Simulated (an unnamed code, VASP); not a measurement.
**CsSnBr3 in VASP and in the unnamed code**

```
Cs Sn Br
1.0
     5.84115    0.00000    0.00000
     0.00000    5.84115    0.00000
     0.00000    0.00000    5.84115
Cs Sn Br
1 1 3
Direct
  0.00000 0.00000 0.00000
  0.50000 0.50000 0.50000
  0.50000 0.50000 0.00000
  0.50000 0.00000 0.50000
  0.00000 0.50000 0.50000
```

Alike in both runs: task single point; functional HSE06; k mesh 2 × 2 × 2; no spin polarisation.

|  | VASP | unnamed code |
| --- | --- | --- |
| version | VASP 6.6.1 | unnamed code |
| potentials or method | VASP PAW PBE potentials, release 64 (Cs_sv, Sn_d, Br) | plane waves |
| plane-wave cutoff (eV) | 400 | 420 |
| occupations | gaussian, width 0.01 eV | fixed |
| valence electrons in the cell | 44 | 44 |

|  | VASP | unnamed code | unnamed code less VASP |
| --- | --- | --- | --- |
| gap on the k mesh at the Fermi level (eV) | 1.08 | 1.07 | -0.011 |
| pressure (GPa) | 1.7 | 1.8 | +0.08 |

The unnamed code's warnings: stress exchange threshold loose, stress scf threshold loose.

The k mesh is coarse, so the values compare programs but aren't converged. Spin-orbit coupling is off throughout.

Run times:

- unnamed code: 9.9 s of wall time on 4 threads of an Arm Neoverse V2, started by `dft run input.yaml --threads 4 --pin off --max-ram 4608MiB --backend cpu --events-out ev --progress --plain --runs-dir out`.

Each run was timed once on a shared host, so it is rough. A run may also have computed things that aren't shown. The unnamed code was a development build. These times show the scale of the cost.
